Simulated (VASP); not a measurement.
RbCd:

```xyz
2
Lattice="4.4516 0.0000 0.0000 0.0000 4.4516 0.0000 0.0000 0.0000 4.4516" Properties=species:S:1:pos:R:3 pbc="T T T"
Rb    2.2258    2.2258    2.2258
Cd    0.0000    0.0000    0.0000
```

The cell was generated, and may not be a known phase.

```yaml
Program: VASP 6.6.1
Task: relaxation of cell and atoms
Functional: PBE
Potentials_or_basis: VASP PAW PBE potentials, release 64 (Rb_sv, Cd)
Cutoff: 600 eV
k_mesh: 12 × 12 × 12
Occupations: gaussian, width 0.1 eV
Spin: no spin polarisation
```

At the start: pressure 0.6 GPa; volume 44.11 Å³/atom.

**Question.** How do energy, volume and symmetry change on relaxing?

**Answer.** Over 3 steps the energy falls by 5.2 meV/atom and the volume is 46.98 Å³/atom (+6.5 %); space group Pm-3m (No. 221, to 0.1 Å) before and after.

Step by step:
| step | energy change (eV) | largest force (eV/Å) | pressure (GPa) | volume (Å³) |
| --- | --- | --- | --- | --- |
| 1 | 0.0000 | 0.0000 | 0.57 | 88.22 |
| 2 | -0.0058 | 0.0000 | 0.36 | 90.24 |
| 3 | -0.0103 | 0.0000 | 0.03 | 93.96 |

Final structure:
```yaml
crystal:
  lattice:
    - [4.54613, 0.00000, 0.00000]
    - [0.00000, 4.54613, 0.00000]
    - [0.00000, 0.00000, 4.54613]
  atoms:
    - { symbol: Rb, position: [0.50000, 0.50000, 0.50000] }
    - { symbol: Cd, position: [0.00000, 0.00000, 0.00000] }
```

Time and hardware: the PBE cell relaxation behind this (2 atoms in its input) took 4.1 min of wall time on one MPI rank of Intel Xeon Platinum 8375C (Ice Lake). The command was `mpirun -np 1 vasp_std > vasp.out`. The host was shared with other jobs.
